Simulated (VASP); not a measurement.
# Co (Fm-3m) in VASP: further runs

The runs below take Co through single point, with PBE, r2SCAN.

All numbers are computed with VASP 6.6.1; they aren't measurements. Logs are shortened: lines on timing, memory, paths and dates and some standing lists are left out, and cuts for length are marked.

### 1 The cell of the first run

Symmetry: Fm-3m, No. 225, cubic system. Conventional cell: a = 3.542 Å, b = 3.542 Å, c = 3.542 Å, α = 90.00°, β = 90.00°, γ = 90.00°. Co (site symmetry m-3m) has 12 Co at 2.50 Å within 3.3 Å.

This isn't the form of Co at room conditions, which is hcp.

### 2 Single point, PBE, collinear spin, ferromagnetic start

The input, INCAR:

```
SYSTEM = Co
ALGO     = Fast           ! electronic algorithm
EDIFF    = 1E-6           ! SCF threshold, eV
ENCUT    = 520            ! plane-wave cutoff, eV
GGA      = PE             ! functional
ISIF     = 2              ! what is computed and relaxed
ISMEAR   = 0              ! smearing method
ISPIN    = 2              ! spin polarisation
LASPH    = .True.         ! aspherical terms in the spheres
LCHARG   = .False.        ! write CHGCAR
LMAXMIX  = 4              ! l up to which the mixer works
LORBIT   = 11             ! projections on sites
LREAL    = .False.        ! projectors in reciprocal space
LWAVE    = .False.        ! write WAVECAR
MAGMOM   = 1.5            ! initial moments
NBANDS   = 14             ! bands
NELM     = 150            ! most SCF steps
PREC     = Accurate       ! precision mode
SIGMA    = 0.05           ! smearing width, eV
```

The input, KPOINTS:

```
k-points
0
Gamma
  10 10 10
  0 0 0
```

The input, POSCAR:

```
Co
1.0
    0.0000000000      1.7708472648      1.7708472648
    1.7708472648      0.0000000000      1.7708472648
    1.7708472648      1.7708472648      0.0000000000
Co
1
Direct
    0.0000000000      0.0000000000      0.0000000000
```

Potentials or basis: VASP PAW PBE potentials, release 64 (Co).

Started as:

```
> cat potpaw_PBE.64/Co/POTCAR > POTCAR
> mpirun -np 1 vasp_std > vasp.out
```

OUTCAR:

```text
SYSTEM = Co
   EDIFF = 1E-6
   ENCUT = 520
   GGA = PE
   ISIF = 2
   ISMEAR = 0
   ISPIN = 2
   LASPH = .True.
   LORBIT = 11
   LREAL = .False.
   NELM = 150
   PREC = Accurate

 ion  position               nearest neighbor table
   1  0.000  0.000  0.000-

  LATTYP: Found a face centered cubic cell.
 ALAT       =     3.5416945296

  Lattice vectors:

 A1 = (   0.0000000000,   1.7708472648,   1.7708472648)
 A2 = (   1.7708472648,   0.0000000000,   1.7708472648)
 A3 = (   1.7708472648,   1.7708472648,   0.0000000000)

Analysis of symmetry for initial positions (statically):
=====================================================================
 Subroutine PRICEL returns:
 Original cell was already a primitive cell.

 Routine SETGRP: Setting up the symmetry group for a
 face centered cubic supercell.

 Subroutine GETGRP returns: Found 48 space group operations
 (whereof 48 operations were pure point group operations)
 out of a pool of 48 trial point group operations.

The static configuration has the point symmetry O_h .

Analysis of symmetry for dynamics (positions and initial velocities):
=====================================================================
 Subroutine PRICEL returns:
 Original cell was already a primitive cell.

 Routine SETGRP: Setting up the symmetry group for a
 face centered cubic supercell.

 Subroutine GETGRP returns: Found 48 space group operations
 (whereof 48 operations were pure point group operations)
 out of a pool of 48 trial point group operations.

The dynamic configuration has the point symmetry O_h .

Analysis of structural, dynamic, and magnetic symmetry:
=====================================================================
 Subroutine PRICEL returns:
 Original cell was already a primitive cell.

 Routine SETGRP: Setting up the symmetry group for a
 face centered cubic supercell.

 Subroutine GETGRP returns: Found 48 space group operations
 (whereof 48 operations were pure point group operations)
 out of a pool of 48 trial point group operations.

The overall configuration has the point symmetry O_h .

 Subroutine INISYM returns: Found 48 space group operations
 (whereof 48 operations are pure point group operations),
 and found     1 'primitive' translations

----------------------------------------------------------------------------------------

                                     Primitive cell

  volume of cell :      11.1064

  direct lattice vectors                    reciprocal lattice vectors
     0.000000000  1.770847265  1.770847265    -0.282350720  0.282350720  0.282350720
     1.770847265  0.000000000  1.770847265     0.282350720 -0.282350720  0.282350720
     1.770847265  1.770847265  0.000000000     0.282350720  0.282350720 -0.282350720

  length of vectors
     2.504356219  2.504356219  2.504356219     0.489045792  0.489045792  0.489045792

  position of ions in fractional coordinates (direct lattice)
     0.000000000  0.000000000  0.000000000

  ion indices of the primitive-cell ions
   primitive index   ion index
                 1           1

----------------------------------------------------------------------------------------

 KPOINTS: k-points

Automatic generation of k-mesh.
 Grid dimensions read from file:
 generate k-points for:   10   10   10

 Generating k-lattice:

  Cartesian coordinates                     Fractional coordinates (reciprocal lattice)
    -0.028235072  0.028235072  0.028235072     0.100000000  0.000000000  0.000000000
     0.028235072 -0.028235072  0.028235072     0.000000000  0.100000000  0.000000000
     0.028235072  0.028235072 -0.028235072     0.000000000  0.000000000  0.100000000

  Length of vectors
     0.048904579  0.048904579  0.048904579

  Shift w.r.t. Gamma in fractional coordinates (k-lattice)
     0.000000000  0.000000000  0.000000000

 Subroutine IBZKPT returns following result:
 ===========================================

 Found     47 irreducible k-points:

 Following reciprocal coordinates:
            Coordinates               Weight
  0.000000  0.000000  0.000000      1.000000
  0.100000  0.000000  0.000000      8.000000
  0.200000  0.000000  0.000000      8.000000
  0.300000  0.000000  0.000000      8.000000
  0.400000  0.000000  0.000000      8.000000
  0.500000  0.000000  0.000000      4.000000
[... 16 lines left out ...]
  0.300000  0.300000  0.000000      6.000000
  0.400000  0.300000  0.000000     24.000000
 [... further k-points ...]
   k-points           NKPTS =     47   k-points in BZ     NKDIM =     47   number of bands    NBANDS=     14
   number of dos      NEDOS =    301   number of ions     NIONS =      1
   total plane-waves  NPLWV =   8000
   dimension x,y,z NGX =    20 NGY =   20 NGZ =   20
   dimension x,y,z NGXF=    40 NGYF=   40 NGZF=   40
   ions per type =               1
   NGX,Y,Z   is equivalent  to a cutoff of  13.28, 13.28, 13.28 a.u.
   NGXF,Y,Z  is equivalent  to a cutoff of  26.55, 26.55, 26.55 a.u.
 SYSTEM =  Co
[... 78 lines left out ...]
     10      37.0193      0.00000
     11      40.1158      0.00000
     12      40.1158      0.00000
     13      40.1158      0.00000
     14      42.8123      0.00000

 k-point     2 :       0.1000    0.0000    0.0000
  band No.  band energies     occupation
      1       1.5217      1.00000
      2       7.1947      1.00000
      3       7.3806      1.00000
      4       7.3806      1.00000
      5       8.2465      1.00000
      6       8.2465      1.00000
      7      31.4926      0.00000
      8      34.3395      0.00000
      9      36.4015      0.00000
     10      36.4015      0.00000
     11      41.0627      0.00000
     12      41.0636      0.00000
     13      41.0636      0.00000
     14      46.0703      0.00000
[... 343 lines left out ...]
      1       4.5784      1.00000
      2       6.0363      1.00000
      3       8.1076      1.00000
      4       8.5308      1.00000
      5       8.5308      1.00000
      6       8.7666      1.00000
      7      27.2157      0.00000
      8      27.6449      0.00000
      9      27.6449      0.00000
     10      30.1929      0.00000
     11      34.5211      0.00000
     12      50.0995      0.00000
     13      50.1007      0.00000
     14      52.2410      0.00000

 k-point    24 :       0.4000    0.3000    0.0000
  band No.  band energies     occupation
      1       5.0210      1.00000
      2       5.8648      1.00000
      3       8.0819      1.00000
      4       8.5366      1.00000
      5       9.0902      1.00000
      6       9.9735      0.90128
      7      23.8777      0.00000
      8      24.9814      0.00000
      9      26.7548      0.00000
     10      31.0193      0.00000
     11      35.5596      0.00000
     12      46.4208      0.00000
     13      49.2704      0.00000
     14      49.9817      0.00000

 [... further k-points ...]

 spin component 2

 k-point     1 :       0.0000    0.0000    0.0000
  band No.  band energies     occupation
      1       1.1735      1.00000
      2       8.9446      1.00000
      3       8.9446      1.00000
      4       8.9446      1.00000
      5      10.3677      0.00000
      6      10.3677      0.00000
      7      32.5516      0.00000
      8      37.2092      0.00000
      9      37.2092      0.00000
     10      37.2092      0.00000
     11      40.4482      0.00000
     12      40.4482      0.00000
     13      40.4482      0.00000
     14      42.4056      0.00000

 k-point     2 :       0.1000    0.0000    0.0000
  band No.  band energies     occupation
      1       1.5628      1.00000
      2       8.8114      1.00000
      3       9.0408      1.00000
      4       9.0408      1.00000
      5      10.3247      0.00000
      6      10.3247      0.00000
      7      31.5142      0.00000
      8      34.3110      0.00000
      9      36.6745      0.00000
     10      36.6745      0.00000
     11      41.0148      0.00000
     12      41.2834      0.00000
     13      41.2834      0.00000
     14      46.0295      0.00000
[... 343 lines left out ...]
      1       5.0116      1.00000
      2       7.4593      1.00000
      3       9.4988      1.00000
      4      10.2976      0.00000
      5      10.2976      0.00000
      6      10.9146      0.00000
      7      27.5470      0.00000
      8      27.9655      0.00000
      9      27.9655      0.00000
     10      30.5017      0.00000
     11      35.0791      0.00000
     12      50.0614      0.00000
     13      50.0614      0.00000
     14      52.2537      0.00000

 k-point    24 :       0.4000    0.3000    0.0000
  band No.  band energies     occupation
      1       5.8568      1.00000
      2       7.2412      1.00000
      3       9.4119      1.00000
      4      10.4453      0.00000
      5      11.1363      0.00000
      6      11.3452      0.00000
      7      24.2702      0.00000
      8      25.4591      0.00000
      9      27.0483      0.00000
     10      31.3438      0.00000
     11      36.0117      0.00000
     12      49.4062      0.00000
     13      49.6206      0.00000
     14      50.6341      0.00000

 [... further k-points ...]
[... 5 lines left out ...]
  --------------------------------------------------------------------------------------
  -------------------------------------------------------------------------------------
  Total       -0.2168526     -0.2168526     -0.2168526      0.0000000      0.0000000      0.0000000
  in kB      -31.2825326    -31.2825326    -31.2825326      0.0000000      0.0000000      0.0000000
  external PRESSURE =     -31.2825326 kB  Pullay stress =       0.0000000 kB

 VOLUME and BASIS-vectors are now :
 -----------------------------------------------------------------------------
  energy-cutoff  :      520.00
  volume of cell :       11.11
      direct lattice vectors                 reciprocal lattice vectors
     0.000000000  1.770847265  1.770847265    -0.282350720  0.282350720  0.282350720
     1.770847265  0.000000000  1.770847265     0.282350720 -0.282350720  0.282350720
     1.770847265  1.770847265  0.000000000     0.282350720  0.282350720 -0.282350720

 POSITION                                       TOTAL-FORCE (eV/Angst)
 -----------------------------------------------------------------------------------
      0.00000      0.00000      0.00000         0.000000      0.000000      0.000000
 -----------------------------------------------------------------------------------
    total drift:                               -0.000000     -0.000000     -0.000000

  FREE ENERGIE OF THE ION-ELECTRON SYSTEM (eV)
  ---------------------------------------------------
  free  energy   TOTEN  =        -7.0225352747 eV

  energy  without entropy=       -7.0208591781  energy(sigma->0) =       -7.02169723

 total charge

# of ion       s       p       d       tot
------------------------------------------
    1        0.483   0.507   7.235   8.225

 magnetization (x)

# of ion       s       p       d       tot
------------------------------------------
    1       -0.009  -0.043   1.800   1.747
```

It took 10 s on 1 thread of AMD EPYC 9R45 (Zen 5), shared host; peak memory 0.1 GiB.

What came out:

```
Free energy                                           : -7.0225 eV
Pressure                                              : -3.1 GPa
Net moment                                            : 1.73 μB per cell
Site moments                                          : Co +1.75 μB
Valence electrons inside the program's atomic spheres : Co 8.22
```

Caveat: the cell stands under tension.

### 3 Single point, r2SCAN

This run uses another cell than the first one, of 10.83 Å³/atom.

The input, POSCAR:

```
Co
1.0
    0.0000000000      1.7562444945      1.7562444945
    1.7562444945      0.0000000000      1.7562444945
    1.7562444945      1.7562444945      0.0000000000
Co
1
Direct
    0.0000000000      0.0000000000      0.0000000000
```

The input, INCAR.step1:

```
  ALGO = Normal
  EDIFF = 1E-4
  ENCUT = 520
  GGA = PE
  ISMEAR = 0
  LASPH = T
  LCHARG = F
  LREAL = F
  LWAVE = T
  NBANDS = 10
  NELM = 60
  PREC = Accurate
  SIGMA = 0.05
```

The input, INCAR.step2:

```
  ALGO = Normal
  EDIFF = 1E-6
  ENCUT = 520
  ISIF = 2
  ISMEAR = 0
  ISTART = 1
  LASPH = T
  LCHARG = T
  LELF = T
  LMIXTAU = T
  LREAL = F
  LVHAR = T
  LWAVE = F
  METAGGA = R2SCAN
  NBANDS = 10
  NELM = 60
  PREC = Accurate
  SIGMA = 0.05
```

The input, KPOINTS:

```
k-points
0
Gamma
  20 20 20
```

Potentials or basis: VASP PAW PBE potentials, release 64 (Co).

Started as:

```
> cat potpaw_PBE.64/Co/POTCAR > POTCAR
> cp INCAR.step1 INCAR
> mpirun -np 1 vasp_std > vasp.out
> cp INCAR.step2 INCAR
> mpirun -np 1 vasp_std > vasp.out
```

It took 54 s on 1 thread of AMD EPYC 9R45 (Zen 5), shared host; peak memory 0.12 GiB.

The run converged. Its results:

* Free energy: -12.6807 eV
* Pressure: -20.0 GPa
* Band gap on the k mesh: zero (an odd number of electrons rules out a gap without spin polarisation)

Levels at points of the mesh, in eV from the Fermi level:
```
           k point  band 2  band 3  band 4  band 5  band 6  band 7
(0.00, 0.00, 0.00)   -1.78   -1.78   -1.78   -0.63   -0.63   24.18
(0.50, 0.00, 0.00)   -1.91   -1.91   -0.13    0.32    0.32    7.12
(0.50, 0.50, 0.00)   -3.96    0.21    0.59    0.59    2.83   10.59
```

Caveat: the cell stands under tension; the PAW data sets were made with another functional, which shifts forces and pressure a little; the run has no spin polarisation. Spin polarisation is off, so any magnetic state and its effect on volume and gap are missing.

### 4 Single point, r2SCAN, collinear spin, ferromagnetic start (10.83 Å³/atom)

This run uses another cell than the first one, of 10.83 Å³/atom.

POSCAR is that of step 3.

The input, INCAR.step1:

```
SYSTEM = Co
PREC     = Accurate       ! precision mode
ENCUT    = 520            ! plane-wave cutoff, eV
ISMEAR   = 0              ! smearing method
SIGMA    = 0.05           ! smearing width, eV
LREAL    = .False.        ! projectors in reciprocal space
LASPH    = .True.         ! aspherical terms in the spheres
NELM     = 150            ! most SCF steps
ISPIN    = 2              ! spin polarisation
MAGMOM   = 2.14           ! initial moments
LMAXMIX  = 4              ! l up to which the mixer works
NBANDS   = 14             ! bands
GGA      = PE             ! functional
ALGO     = Normal         ! electronic algorithm
EDIFF    = 1E-4           ! SCF threshold, eV
LWAVE    = .True.         ! write WAVECAR
LCHARG   = .False.        ! write CHGCAR
```

The input, INCAR.step2:

```
SYSTEM = Co
PREC     = Accurate       ! precision mode
ENCUT    = 520            ! plane-wave cutoff, eV
EDIFF    = 1E-6           ! SCF threshold, eV
ISMEAR   = 0              ! smearing method
SIGMA    = 0.05           ! smearing width, eV
LREAL    = .False.        ! projectors in reciprocal space
LASPH    = .True.         ! aspherical terms in the spheres
NELM     = 150            ! most SCF steps
ALGO     = Normal         ! electronic algorithm
ISIF     = 2              ! what is computed and relaxed
LWAVE    = .False.        ! write WAVECAR
LCHARG   = .False.        ! write CHGCAR
ISPIN    = 2              ! spin polarisation
MAGMOM   = 2.14           ! initial moments
LORBIT   = 11             ! projections on sites
LMAXMIX  = 4              ! l up to which the mixer works
METAGGA  = R2SCAN         ! meta-GGA
LMIXTAU  = .True.       
NBANDS   = 14             ! bands
ISTART   = 1
```

The input, KPOINTS:

```
Automatic mesh
0
Gamma
  20 20 20
  0 0 0
```

Started as:

```
> cat potpaw_PBE.64/Co/POTCAR > POTCAR
> cp INCAR.step1 INCAR
> mpirun -np 1 vasp_std > vasp.out
> cp INCAR.step2 INCAR
> mpirun -np 1 vasp_std > vasp.out
```

Wall time 2.5 min (1 thread of AMD EPYC 9R45 (Zen 5), shared host); peak memory 0.14 GiB.

It converged, with:

* Free energy: -13.2369 eV
* Pressure: 0.0 GPa
* Net moment: 1.83 μB per cell
* Site moments: Co +1.89 μB
* Valence electrons inside the program's atomic spheres: Co 8.30

Levels at points of the mesh, in eV from the Fermi level:
Spin up:
| k point | band 2 | band 3 | band 4 | band 5 | band 6 | band 7 | band 8 | band 9 |
| --- | --- | --- | --- | --- | --- | --- | --- | --- |
| (0.00, 0.00, 0.00) | -3.55 | -3.55 | -3.55 | -2.89 | -2.89 | 23.55 | 28.04 | 28.04 |
| (0.50, 0.00, 0.00) | -3.91 | -3.91 | -1.74 | -1.74 | -0.70 | 5.78 | 22.09 | 25.50 |
| (0.50, 0.50, 0.00) | -5.50 | -2.11 | -1.34 | -1.34 | 2.21 | 9.21 | 15.09 | 15.09 |
Spin down:
```csv
k point,band 2,band 3,band 4,band 5,band 6,band 7
"(0.00, 0.00, 0.00)",-1.54,-1.54,-1.54,0.87,0.88,23.40
"(0.50, 0.00, 0.00)",-1.16,-1.16,-1.14,1.30,1.30,7.11
"(0.50, 0.50, 0.00)",-3.98,1.01,1.01,1.81,1.98,10.83
```

Caveat: the PAW data sets were made with another functional, which shifts forces and pressure a little.

### 5 The runs side by side

| level | spin | cell | k mesh | gap on the mesh (eV) | pressure (GPa) | moment (μB) |
| --- | --- | --- | --- | --- | --- | --- |
| PBE | collinear, ferromagnetic start | a = 2.504 Å, angles 60.0°, 1 atom | 10 × 10 × 10 | none | -3.1 | 1.73 |
| r2SCAN | off | a = 2.484 Å, angles 60.0°, 1 atom | 20 × 20 × 20 | none | -20.0 | - |
| r2SCAN | collinear, ferromagnetic start | a = 2.484 Å, angles 60.0°, 1 atom | 20 × 20 × 20 | none | 0.0 | 1.83 |

Alike in all rows: task single point; potentials or basis VASP PAW PBE potentials, release 64 (Co); cutoff (eV) 520; smearing gaussian 0.05 eV.

Caveats: the cell stands under tension (at least some runs); the PAW data sets were made with another functional, which shifts forces and pressure a little (at least some runs).

Absolute energies hang on the potentials; compare differences alone.
